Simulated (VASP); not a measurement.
# Y (Fd-3m) in VASP: a series of runs

The runs below take Y through single point, with PBE.

Everything below comes from runs of VASP 6.6.1. Logs are shortened: lines on timing, memory, paths and dates and some standing lists are left out, and cuts for length are marked.

## 1. The cell of the first run

It takes space group Fd-3m (No. 227, cubic). The conventional cell has a = 7.085 Å, b = 7.085 Å, c = 7.085 Å, α = 90.00°, β = 90.00°, γ = 90.00°. Y (site symmetry -43m) has 4 Y at 3.07 Å within 4.0 Å.

## 2. Single point, PBE (volume scaled by 1.02)

File INCAR:

```
ALGO = Normal ; EDIFF = 1E-7
ENCUT = 520 ; GGA = PE
ISIF = 2 ; ISMEAR = -1
LASPH = True ; LCHARG = True
LELF = True ; LREAL = False
LVHAR = True ; LWAVE = False
NBANDS = 18 ; NELM = 80
PREC = Accurate ; SIGMA = 0.05
```

File KPOINTS:

```
k-points
0
Gamma
  9 9 9
```

File POSCAR:

```
Y
1.0
    0.0000000000      3.5422739184      3.5422739184
    3.5422739184      0.0000000000      3.5422739184
    3.5422739184      3.5422739184      0.0000000000
Y
2
Direct
    0.0000000000      0.0000000000      0.0000000000
    0.2500000000      0.2500000000      0.2500000000
```

Potentials or basis: VASP PAW PBE potentials, release 64 (Y_sv).

Started as:

```bash
$ cat potpaw_PBE.64/Y_sv/POTCAR > POTCAR
$ mpirun -np 1 vasp_std > vasp.out
```

OUTCAR:

```text
EDIFF = 1E-7
   ENCUT = 520
   GGA = PE
   ISIF = 2
   ISMEAR = -1
   LASPH = True
   LREAL = False
   NELM = 80
   PREC = Accurate

 ion  position               nearest neighbor table
   1  0.000  0.000  0.000-   2 3.07   2 3.07   2 3.07   2 3.07
   2  0.250  0.250  0.250-   1 3.07   1 3.07   1 3.07   1 3.07

  LATTYP: Found a face centered cubic cell.
 ALAT       =     7.0845478368

  Lattice vectors:

 A1 = (   0.0000000000,   3.5422739184,   3.5422739184)
 A2 = (   3.5422739184,   0.0000000000,   3.5422739184)
 A3 = (   3.5422739184,   3.5422739184,   0.0000000000)

Analysis of symmetry for initial positions (statically):
=====================================================================
 Subroutine PRICEL returns:
 Original cell was already a primitive cell.

 Routine SETGRP: Setting up the symmetry group for a
 face centered cubic supercell.

 Subroutine GETGRP returns: Found 48 space group operations
 (whereof 24 operations were pure point group operations)
 out of a pool of 48 trial point group operations.

The static configuration has the point symmetry T_d .
 The point group associated with its full space group is O_h .

Analysis of symmetry for dynamics (positions and initial velocities):
=====================================================================
 Subroutine PRICEL returns:
 Original cell was already a primitive cell.

 Routine SETGRP: Setting up the symmetry group for a
 face centered cubic supercell.

 Subroutine GETGRP returns: Found 48 space group operations
 (whereof 24 operations were pure point group operations)
 out of a pool of 48 trial point group operations.

The dynamic configuration has the point symmetry T_d .
 The point group associated with its full space group is O_h .

 Subroutine INISYM returns: Found 48 space group operations
 (whereof 24 operations are pure point group operations),
 and found     1 'primitive' translations

----------------------------------------------------------------------------------------

                                     Primitive cell

  volume of cell :      88.8948

  direct lattice vectors                    reciprocal lattice vectors
     0.000000000  3.542273918  3.542273918    -0.141152269  0.141152269  0.141152269
     3.542273918  0.000000000  3.542273918     0.141152269 -0.141152269  0.141152269
     3.542273918  3.542273918  0.000000000     0.141152269  0.141152269 -0.141152269

  length of vectors
     5.009531817  5.009531817  5.009531817     0.244482901  0.244482901  0.244482901

  position of ions in fractional coordinates (direct lattice)
     0.000000000  0.000000000  0.000000000
     0.250000000  0.250000000  0.250000000

  ion indices of the primitive-cell ions
   primitive index   ion index
                 1           1
                 2           2

----------------------------------------------------------------------------------------

 KPOINTS: k-points

Automatic generation of k-mesh.
 Grid dimensions read from file:
 generate k-points for:    9    9    9

 Generating k-lattice:

  Cartesian coordinates                     Fractional coordinates (reciprocal lattice)
    -0.015683585  0.015683585  0.015683585     0.111111111  0.000000000  0.000000000
     0.015683585 -0.015683585  0.015683585     0.000000000  0.111111111  0.000000000
     0.015683585  0.015683585 -0.015683585     0.000000000  0.000000000  0.111111111

  Length of vectors
     0.027164767  0.027164767  0.027164767

  Shift w.r.t. Gamma in fractional coordinates (k-lattice)
     0.000000000  0.000000000  0.000000000

 Subroutine IBZKPT returns following result:
 ===========================================

 Found     35 irreducible k-points:

 Following reciprocal coordinates:
            Coordinates               Weight
  0.000000  0.000000  0.000000      1.000000
  0.111111  0.000000  0.000000      8.000000
  0.222222  0.000000  0.000000      8.000000
  0.333333  0.000000  0.000000      8.000000
  0.444444  0.000000  0.000000      8.000000
  0.111111  0.111111  0.000000      6.000000
[... 16 lines left out ...]
 -0.333333  0.333333  0.000000     12.000000
  0.444444  0.444444  0.000000      6.000000
 [... further k-points ...]
   k-points           NKPTS =     35   k-points in BZ     NKDIM =     35   number of bands    NBANDS=     18
   number of dos      NEDOS =    301   number of ions     NIONS =      2
   total plane-waves  NPLWV =  64000
   dimension x,y,z NGX =    40 NGY =   40 NGZ =   40
   dimension x,y,z NGXF=    80 NGYF=   80 NGZF=   80
   ions per type =               2
   NGX,Y,Z   is equivalent  to a cutoff of  13.27, 13.27, 13.27 a.u.
   NGXF,Y,Z  is equivalent  to a cutoff of  26.55, 26.55, 26.55 a.u.
 SYSTEM =  unknown system
   PREC   = accura    normal or accurate (medium, high low for compatibility)
   ISTART =      0    job   : 0-new  1-cont  2-samecut
   ICHARG =      2    charge: 1-file 2-atom 10-const
   ISPIN  =      1    spin polarized calculation?
   LNONCOLLINEAR =      F non collinear calculations
   LSORBIT =      F    spin-orbit coupling
   LASPH  =      T    aspherical Exc in radial PAW
   ENCUT  =  520.0 eV  38.22 Ry    6.18 a.u.   9.31  9.31  9.31*2*pi/ulx,y,z
   NELM   =     80;   NELMIN=  2; NELMDL= -5     # of ELM steps
   EDIFF  = 0.1E-06   stopping-criterion for ELM
   LREAL  =      F    real-space projection
   EDIFFG = 0.1E-05   stopping-criterion for IOM
   NSW    =      0    number of steps for IOM
   IBRION =     -1    ionic relax: 0-MD 1-quasi-New 2-CG
   NFREE  =      0    steps in history (QN), initial steepest desc. (CG)
   ISIF   =      2    stress and relaxation
   ISYM   =      2    0-nonsym 1-usesym 2-fastsym
   POTIM  = 0.5000    time-step for ionic-motion
   TEBEG  =    0.0;   TEEND  =   0.0 temperature during run
   PSTRESS=    0.0 pullay stress
   NELECT =      22.0000    total number of electrons
   NUPDOWN=      -1.0000    fix difference up-down
   EMIN   =  10.00;   EMAX   =-10.00  energy-range for DOS
   EFERMI =   0.00;   METHOD = LEGACY
   ISMEAR =    -1;   SIGMA  =   0.05  broadening in eV -4-tet -1-fermi 0-gaus
   EFERMI_NEDOS =   21; number of points for ismear=-14 and -15
   IALGO  =     38    algorithm
   IMIX   =      4    mixing-type and parameters
     AMIX     =   0.40;   BMIX     =  1.00
     AMIX_MAG =   1.60;   BMIX_MAG =  1.00
  volume/ion in A,a.u.               =      44.45       299.95
  Fermi-wavevector in a.u.,A,eV,Ry     =   1.027835  1.942327 14.373816  1.056446
  Thomas-Fermi vector in A             =   2.161801
   LORBIT       =      0    0 simple, 1 ext, 2 COOP (PROOUT), +10 PAW based schemes
   GGA     = PE    functional components
   LHFCALC =     F    Hartree Fock is set to
   AEXX    =    0.0000 exact exchange contribution
   IVDW    =     0    specifies the selected vdW correction
   LEPSILON=     F    determine dielectric tensor
   LRPA    =     F    only Hartree local field effects (RPA)
 non-spin polarized calculation
  energy-cutoff  :      520.00
  volume of cell :       88.89
 maximum number of plane-waves:      2421
 NGX is ok and might be reduce to    40
   NGX = 19   NGY = 19   NGZ = 19

 number of electron      22.0000000 magnetization

 Free energy of the ion-electron system (eV)
  ---------------------------------------------------
  ext. energy  EPLUGINS =         0.00000000
  ---------------------------------------------------
  free energy    TOTEN  =        -8.92641044 eV

  energy without entropy =       -8.89473880  energy(sigma->0) =       -8.91057462

 E-fermi :   1.2899     XC(G=0):  -8.1197

 val. band max:        1.2857266113   @ k =  -0.3333   0.1111   0.0000
 cond. band min:       1.3178294278   @ k =  -0.3333   0.4444   0.2222
 fundamental gap:      0.0321028164
 Fermi energy:         1.2898767704

 k-point     1 :       0.0000    0.0000    0.0000
  band No.  band energies     occupation
      1     -42.0470      2.00000
      2     -41.7888      2.00000
      3     -22.2287      2.00000
      4     -22.2287      2.00000
      5     -22.2287      2.00000
      6     -21.6597      2.00000
[... 10 lines left out ...]
     17       3.2472      0.00000
     18       6.1684      0.00000

 k-point     2 :       0.1111    0.0000    0.0000
  band No.  band energies     occupation
      1     -42.0413      2.00000
      2     -41.7947      2.00000
      3     -22.2369      2.00000
      4     -22.2369      2.00000
      5     -22.2279      2.00000
      6     -21.6617      2.00000
[... 10 lines left out ...]
     17       3.2305      0.00000
     18       6.1305      0.00000

 k-point     3 :       0.2222    0.0000    0.0000
  band No.  band energies     occupation
      1     -42.0254      2.00000
      2     -41.8110      2.00000
      3     -22.2568      2.00000
      4     -22.2568      2.00000
      5     -22.2264      2.00000
      6     -21.6663      2.00000
[... 10 lines left out ...]
     17       3.2908      0.00000
     18       6.0001      0.00000

 k-point     4 :       0.3333    0.0000    0.0000
  band No.  band energies     occupation
      1     -42.0038      2.00000
      2     -41.8331      2.00000
      3     -22.2779      2.00000
      4     -22.2779      2.00000
      5     -22.2253      2.00000
      6     -21.6708      2.00000
[... 375 lines left out ...]
      4     -22.3397      2.00000
      5     -22.0290      2.00000
      6     -21.8716      2.00000
[... 10 lines left out ...]
     17       3.7083      0.00000
     18       5.2907      0.00000

 k-point    23 :      -0.3333    0.3333    0.0000
  band No.  band energies     occupation
      1     -41.9510      2.00000
      2     -41.8865      2.00000
      3     -22.3699      2.00000
      4     -22.3251      2.00000
      5     -22.0616      2.00000
      6     -21.8360      2.00000
[... 10 lines left out ...]
     17       3.7423      0.00000
     18       4.6520      0.00000

 k-point    24 :       0.4444    0.4444    0.0000
  band No.  band energies     occupation
      1     -41.9412      2.00000
      2     -41.8964      2.00000
      3     -22.3542      2.00000
      4     -22.3542      2.00000
      5     -22.0019      2.00000
      6     -21.9041      2.00000
[... 10 lines left out ...]
     17       4.2323      0.00000
     18       4.2323      0.00000

 [... further k-points ...]
[... 5 lines left out ...]
  --------------------------------------------------------------------------------------
  -------------------------------------------------------------------------------------
  Total       -0.0840332     -0.0840332     -0.0840332     -0.0000000     -0.0000000     -0.0000000
  in kB       -1.5145546     -1.5145546     -1.5145546     -0.0000000     -0.0000000     -0.0000000
  external PRESSURE =      -1.5145546 kB  Pullay stress =       0.0000000 kB

 VOLUME and BASIS-vectors are now :
 -----------------------------------------------------------------------------
  energy-cutoff  :      520.00
  volume of cell :       88.89
      direct lattice vectors                 reciprocal lattice vectors
     0.000000000  3.542273918  3.542273918    -0.141152269  0.141152269  0.141152269
     3.542273918  0.000000000  3.542273918     0.141152269 -0.141152269  0.141152269
     3.542273918  3.542273918  0.000000000     0.141152269  0.141152269 -0.141152269

 POSITION                                       TOTAL-FORCE (eV/Angst)
 -----------------------------------------------------------------------------------
      0.00000      0.00000      0.00000         0.000000      0.000000      0.000000
      1.77114      1.77114      1.77114        -0.000000     -0.000000     -0.000000
 -----------------------------------------------------------------------------------
    total drift:                               -0.000000      0.000000      0.000000

  FREE ENERGIE OF THE ION-ELECTRON SYSTEM (eV)
  ---------------------------------------------------
  free  energy   TOTEN  =        -8.9264104438 eV

  energy  without entropy=       -8.8947387995  energy(sigma->0) =       -8.91057462
```

Run time: 60 s. Hardware: 1 thread of Intel Xeon Platinum 8375C at 2.90GHz (Ice Lake), shared host; peak memory 0.27 GiB.

Results:

* Free energy: -8.9264 eV
* Pressure: -0.2 GPa
* Band gap on the k mesh: zero (band 11 reaches 1.69 eV, above the bottom of band 12 at 1.11 eV)

## 3. Single point, PBE (volume scaled by 1.06)

File INCAR:

```
PREC = Accurate
ENCUT = 520
EDIFF = 1E-6
ISMEAR = -1
SIGMA = 0.05
LREAL = False
LASPH = True
NELM = 100
ALGO = Normal
ISIF = 2
LWAVE = False
LCHARG = True
GGA = PE
LELF = True
LVHAR = True
NBANDS = 18
```

File KPOINTS:

```
Automatic mesh
0
Gamma
  9 9 9
```

File POSCAR:

```
Y
1.0
    0.0000000000      3.5879857204      3.5879857204
    3.5879857204      0.0000000000      3.5879857204
    3.5879857204      3.5879857204      0.0000000000
Y
2
Direct
    0.0000000000      0.0000000000      0.0000000000
    0.2500000000      0.2500000000      0.2500000000
```

Potentials or basis: VASP PAW PBE potentials, release 64 (Y_sv).

Started as:

```bash
$ cat potpaw_PBE.64/Y_sv/POTCAR > POTCAR
$ mpirun -np 1 vasp_std > vasp.out
```

Wall time 49 s (1 thread of Intel Xeon Platinum 8375C at 2.90GHz (Ice Lake), shared host); peak memory 0.27 GiB.

The run converged. Its results:

* Free energy: -8.9197 eV
* Pressure: -0.5 GPa
* Band gap on the k mesh: zero (band 11 reaches 1.56 eV, above the bottom of band 12 at 0.89 eV)

Levels at points of the mesh, in eV from the Fermi level:
```tsv
k point	band 7	band 8	band 9	band 10	band 11	band 12	band 13	band 14	band 15	band 16
(0.00, 0.00, 0.00)	-23.03	-23.03	-3.59	0.01	0.01	0.41	0.41	0.41	1.89	1.89
```
